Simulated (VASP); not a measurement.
# RuC3 (Fm-3m) in VASP: notebook

RuC3 is run at these levels: PBE; tasks: single point, relaxation of cell and atoms.

Program: VASP 6.6.1. These are calculated values, not measurements. Logs are shortened: lines on timing, memory, paths and dates and some standing lists are left out, and cuts for length are marked.

### 1 The cell of the first run

The structure is cubic, space group Fm-3m (No. 225). The conventional cell has a = 5.156 Å, b = 5.156 Å, c = 5.156 Å, α = 90.00°, β = 90.00°, γ = 90.00°. Ru (site symmetry m-3m) has 14 C at 2.23 to 2.58 Å within 3.0 Å. Within 3.0 Å of C (site symmetry m-3m) lie 8 C at 2.23 Å and 6 Ru at 2.58 Å. C (site symmetry -43m) has 4 Ru at 2.23 Å and 10 C at 2.23 to 2.58 Å within 3.0 Å.

### 2 Single point, PBE

Contents of INCAR:

```
SYSTEM = RuC3
ALGO     = Normal         ! electronic algorithm
EDIFF    = 1E-6           ! SCF threshold, eV
ENCUT    = 600            ! plane-wave cutoff, eV
GGA      = PE             ! functional
GGA_COMPAT= .False.      
ISIF     = 2              ! what is computed and relaxed
ISMEAR   = 0              ! smearing method
LASPH    = .True.         ! aspherical terms in the spheres
LCHARG   = .False.        ! write CHGCAR
LREAL    = .False.        ! projectors in reciprocal space
LWAVE    = .False.        ! write WAVECAR
NBANDS   = 21             ! bands
NELM     = 120            ! most SCF steps
PREC     = Accurate       ! precision mode
SIGMA    = 0.1            ! smearing width, eV
```

Contents of KPOINTS:

```
k-points
0
Gamma
  6 6 6
  0 0 0
```

Contents of POSCAR:

```
RuC3
1.0
    0.0000000000      2.5782284299      2.5782284299
    2.5782284299      0.0000000000      2.5782284299
    2.5782284299      2.5782284299      0.0000000000
Ru C
1 3
Direct
    0.0000000000      0.0000000000      0.0000000000
    0.5000000000      0.5000000000      0.5000000000
    0.2500000000      0.2500000000      0.2500000000
    0.7500000000      0.7500000000      0.7500000000
```

Potentials or basis: VASP PAW PBE potentials, release 64 (Ru_pv, C).

On the command line:

```bash
$ cat potpaw_PBE.64/Ru_pv/POTCAR potpaw_PBE.64/C/POTCAR > POTCAR
$ mpirun -np 1 vasp_std > vasp.out
```

OUTCAR:

```text
SYSTEM = RuC3
   EDIFF = 1E-6
   ENCUT = 600
   GGA = PE
   ISIF = 2
   ISMEAR = 0
   LASPH = .True.
   LREAL = .False.
   NELM = 120
   PREC = Accurate

 ion  position               nearest neighbor table
   1  0.000  0.000  0.000-   4 2.23   4 2.23   3 2.23   4 2.23   3 2.23   3 2.23   4 2.23   3 2.23
                             2 2.58   2 2.58   2 2.58   2 2.58   2 2.58   2 2.58
   2  0.500  0.500  0.500-   1 2.58   1 2.58   1 2.58   1 2.58   1 2.58   1 2.58
   3  0.250  0.250  0.250-   1 2.23   1 2.23   1 2.23   1 2.23
   4  0.750  0.750  0.750-   1 2.23   1 2.23   1 2.23   1 2.23

  LATTYP: Found a face centered cubic cell.
 ALAT       =     5.1564568598

  Lattice vectors:

 A1 = (   0.0000000000,   2.5782284299,   2.5782284299)
 A2 = (   2.5782284299,   0.0000000000,   2.5782284299)
 A3 = (   2.5782284299,   2.5782284299,   0.0000000000)

Analysis of symmetry for initial positions (statically):
=====================================================================
 Subroutine PRICEL returns:
 Original cell was already a primitive cell.

 Routine SETGRP: Setting up the symmetry group for a
 face centered cubic supercell.

 Subroutine GETGRP returns: Found 48 space group operations
 (whereof 48 operations were pure point group operations)
 out of a pool of 48 trial point group operations.

The static configuration has the point symmetry O_h .

Analysis of symmetry for dynamics (positions and initial velocities):
=====================================================================
 Subroutine PRICEL returns:
 Original cell was already a primitive cell.

 Routine SETGRP: Setting up the symmetry group for a
 face centered cubic supercell.

 Subroutine GETGRP returns: Found 48 space group operations
 (whereof 48 operations were pure point group operations)
 out of a pool of 48 trial point group operations.

The dynamic configuration has the point symmetry O_h .

 Subroutine INISYM returns: Found 48 space group operations
 (whereof 48 operations are pure point group operations),
 and found     1 'primitive' translations

----------------------------------------------------------------------------------------

                                     Primitive cell

  volume of cell :      34.2763

  direct lattice vectors                    reciprocal lattice vectors
     0.000000000  2.578228430  2.578228430    -0.193931614  0.193931614  0.193931614
     2.578228430  0.000000000  2.578228430     0.193931614 -0.193931614  0.193931614
     2.578228430  2.578228430  0.000000000     0.193931614  0.193931614 -0.193931614

  length of vectors
     3.646165612  3.646165612  3.646165612     0.335899408  0.335899408  0.335899408

  position of ions in fractional coordinates (direct lattice)
     0.000000000  0.000000000  0.000000000
     0.500000000  0.500000000  0.500000000
     0.250000000  0.250000000  0.250000000
     0.750000000  0.750000000  0.750000000

  ion indices of the primitive-cell ions
   primitive index   ion index
                 1           1
                 2           2
                 3           3
                 4           4

----------------------------------------------------------------------------------------

 KPOINTS: k-points

Automatic generation of k-mesh.
 Grid dimensions read from file:
 generate k-points for:    6    6    6

 Generating k-lattice:

  Cartesian coordinates                     Fractional coordinates (reciprocal lattice)
    -0.032321936  0.032321936  0.032321936     0.166666667  0.000000000  0.000000000
     0.032321936 -0.032321936  0.032321936     0.000000000  0.166666667  0.000000000
     0.032321936  0.032321936 -0.032321936     0.000000000  0.000000000  0.166666667

  Length of vectors
     0.055983235  0.055983235  0.055983235

  Shift w.r.t. Gamma in fractional coordinates (k-lattice)
     0.000000000  0.000000000  0.000000000

 Subroutine IBZKPT returns following result:
 ===========================================

 Found     16 irreducible k-points:

 Following reciprocal coordinates:
            Coordinates               Weight
  0.000000  0.000000  0.000000      1.000000
  0.166667  0.000000  0.000000      8.000000
  0.333333  0.000000  0.000000      8.000000
  0.500000  0.000000  0.000000      4.000000
  0.166667  0.166667  0.000000      6.000000
  0.333333  0.166667  0.000000     24.000000
[... 8 lines left out ...]
 -0.333333  0.333333  0.166667     24.000000
 -0.333333  0.500000  0.166667     12.000000
   k-points           NKPTS =     16   k-points in BZ     NKDIM =     16   number of bands    NBANDS=     21
   number of dos      NEDOS =    301   number of ions     NIONS =      4
   total plane-waves  NPLWV =  27000
   dimension x,y,z NGX =    30 NGY =   30 NGZ =   30
   dimension x,y,z NGXF=    60 NGYF=   60 NGZF=   60
   ions per type =               1   3
   NGX,Y,Z   is equivalent  to a cutoff of  13.68, 13.68, 13.68 a.u.
   NGXF,Y,Z  is equivalent  to a cutoff of  27.36, 27.36, 27.36 a.u.
 SYSTEM =  RuC3
   PREC   = accura    normal or accurate (medium, high low for compatibility)
   ISTART =      0    job   : 0-new  1-cont  2-samecut
   ICHARG =      2    charge: 1-file 2-atom 10-const
   ISPIN  =      1    spin polarized calculation?
   LNONCOLLINEAR =      F non collinear calculations
   LSORBIT =      F    spin-orbit coupling
   LASPH  =      T    aspherical Exc in radial PAW
   ENCUT  =  600.0 eV  44.10 Ry    6.64 a.u.   7.28  7.28  7.28*2*pi/ulx,y,z
   NELM   =    120;   NELMIN=  2; NELMDL= -5     # of ELM steps
   EDIFF  = 0.1E-05   stopping-criterion for ELM
   LREAL  =      F    real-space projection
   EDIFFG = 0.1E-04   stopping-criterion for IOM
   NSW    =      0    number of steps for IOM
   IBRION =     -1    ionic relax: 0-MD 1-quasi-New 2-CG
   NFREE  =      0    steps in history (QN), initial steepest desc. (CG)
   ISIF   =      2    stress and relaxation
   ISYM   =      2    0-nonsym 1-usesym 2-fastsym
   POTIM  = 0.5000    time-step for ionic-motion
   TEBEG  =    0.0;   TEEND  =   0.0 temperature during run
   PSTRESS=    0.0 pullay stress
   NELECT =      26.0000    total number of electrons
   NUPDOWN=      -1.0000    fix difference up-down
   EMIN   =  10.00;   EMAX   =-10.00  energy-range for DOS
   EFERMI =   0.00;   METHOD = LEGACY
   ISMEAR =     0;   SIGMA  =   0.10  broadening in eV -4-tet -1-fermi 0-gaus
   EFERMI_NEDOS =   21; number of points for ismear=-14 and -15
   IALGO  =     38    algorithm
   IMIX   =      4    mixing-type and parameters
     AMIX     =   0.40;   BMIX     =  1.00
     AMIX_MAG =   1.60;   BMIX_MAG =  1.00
  volume/ion in A,a.u.               =       8.57        57.83
  Fermi-wavevector in a.u.,A,eV,Ry     =   1.493028  2.821413 30.329181  2.229132
  Thomas-Fermi vector in A             =   2.605481
   LORBIT       =      0    0 simple, 1 ext, 2 COOP (PROOUT), +10 PAW based schemes
   GGA     = PE    functional components
   LHFCALC =     F    Hartree Fock is set to
   AEXX    =    0.0000 exact exchange contribution
   IVDW    =     0    specifies the selected vdW correction
   LEPSILON=     F    determine dielectric tensor
   LRPA    =     F    only Hartree local field effects (RPA)
 non-spin polarized calculation
 Gauss-broadening in eV      SIGMA  =   0.10
  energy-cutoff  :      600.00
  volume of cell :       34.28
 maximum number of plane-waves:      1162
 NGX is ok and might be reduce to    30
   NGX = 15   NGY = 15   NGZ = 15

 number of electron      26.0000002 magnetization

 Free energy of the ion-electron system (eV)
  ---------------------------------------------------
  ext. energy  EPLUGINS =         0.00000000
  ---------------------------------------------------
  free energy    TOTEN  =       -25.42020050 eV

  energy without entropy =      -25.41237513  energy(sigma->0) =      -25.41628782

 E-fermi :   9.6634     XC(G=0): -13.3804

 val. band max:        9.6130190224   @ k =  -0.3333   0.3333   0.1667
 cond. band min:       9.7189871579   @ k =   0.5000   0.5000   0.0000
 fundamental gap:      0.1059681355
 Fermi energy:         9.6634386532

 k-point     1 :       0.0000    0.0000    0.0000
  band No.  band energies     occupation
      1     -33.2497      2.00000
      2     -33.2497      2.00000
      3     -33.2497      2.00000
      4      -6.4863      2.00000
      5       3.2126      2.00000
      6       3.4724      2.00000
[... 13 lines left out ...]
     20      14.5071      0.00000
     21      20.3258      0.00000

 k-point     2 :       0.1667    0.0000    0.0000
  band No.  band energies     occupation
      1     -33.2639      2.00000
      2     -33.2518      2.00000
      3     -33.2518      2.00000
      4      -6.0609      2.00000
      5       1.1227      2.00000
      6       3.5581      2.00000
[... 13 lines left out ...]
     20      15.5828      0.00000
     21      20.3258      0.00000

 k-point     3 :       0.3333    0.0000    0.0000
  band No.  band energies     occupation
      1     -33.2922      2.00000
      2     -33.2560      2.00000
      3     -33.2560      2.00000
      4      -4.8679      2.00000
      5      -1.0303      2.00000
      6       3.3893      2.00000
[... 13 lines left out ...]
     20      15.8441      0.00000
     21      20.3257      0.00000
[... 265 lines left out ...]
 k-point    15 :      -0.3333    0.3333    0.1667
  band No.  band energies     occupation
      1     -33.2941      2.00000
      2     -33.2802      2.00000
      3     -33.2662      2.00000
      4      -2.6828      2.00000
      5      -1.9324      2.00000
      6      -0.4537      2.00000
[... 13 lines left out ...]
     20      15.0929      0.00000
     21      20.3247      0.00000

 k-point    16 :      -0.3333    0.5000    0.1667
  band No.  band energies     occupation
      1     -33.2957      2.00000
      2     -33.2794      2.00000
      3     -33.2714      2.00000
      4      -2.1219      2.00000
      5      -1.7680      2.00000
      6      -1.1628      2.00000
[... 13 lines left out ...]
     20      14.8060      0.00000
     21      20.3250      0.00000

------------------------ aborting loop because EDIFF is reached ----------------------------------------

  FORCE on cell =-STRESS in cart. coord.  units (eV):
  Direction    XX          YY          ZZ          XY          YZ          ZX
  --------------------------------------------------------------------------------------
  -------------------------------------------------------------------------------------
  Total       -0.0930198     -0.0930198     -0.0930198      0.0000000     -0.0000000      0.0000000
  in kB       -4.3480212     -4.3480212     -4.3480212      0.0000000     -0.0000000      0.0000000
  external PRESSURE =      -4.3480212 kB  Pullay stress =       0.0000000 kB

 VOLUME and BASIS-vectors are now :
 -----------------------------------------------------------------------------
  energy-cutoff  :      600.00
  volume of cell :       34.28
      direct lattice vectors                 reciprocal lattice vectors
     0.000000000  2.578228430  2.578228430    -0.193931614  0.193931614  0.193931614
     2.578228430  0.000000000  2.578228430     0.193931614 -0.193931614  0.193931614
     2.578228430  2.578228430  0.000000000     0.193931614  0.193931614 -0.193931614

 POSITION                                       TOTAL-FORCE (eV/Angst)
 -----------------------------------------------------------------------------------
      0.00000      0.00000      0.00000         0.000000      0.000000      0.000000
      2.57823      2.57823      2.57823         0.000000      0.000000      0.000000
      1.28911      1.28911      1.28911         0.000000      0.000000      0.000000
      3.86734      3.86734      3.86734        -0.000000     -0.000000     -0.000000
 -----------------------------------------------------------------------------------
    total drift:                                0.000000     -0.000000     -0.000000

  FREE ENERGIE OF THE ION-ELECTRON SYSTEM (eV)
  ---------------------------------------------------
  free  energy   TOTEN  =       -25.4202005042 eV

  energy  without entropy=      -25.4123751260  energy(sigma->0) =      -25.41628782
```

Run time: 17 s. Hardware: 1 thread of Intel Xeon (Emerald Rapids), shared host; peak memory 0.17 GiB.

Results:

| Quantity | Value |
| --- | --- |
| Free energy | -25.4202 eV |
| Pressure | -0.4 GPa |
| Band gap on the k mesh | zero (bands 13 and 14 overlap by 2.27 eV) |

Levels at points of the mesh, in eV from the Fermi level:
```tsv
k point	band 9	band 10	band 11	band 12	band 13	band 14	band 15	band 16	band 17	band 18
(0.00, 0.00, 0.00)	-3.89	-2.24	-2.24	-2.24	-2.04	-2.04	3.02	3.02	3.02	4.84
(0.50, 0.00, 0.00)	-3.13	-2.23	-2.23	-1.34	-1.34	2.15	2.32	2.32	2.37	4.41
(0.50, 0.50, 0.00)	-2.64	-2.64	-2.23	-1.30	0.06	2.32	2.60	2.94	4.17	4.17
```

(Part 1 of 2 ends here.)

The gap in the log of VASP goes by the Fermi energy; the results here count the filled bands.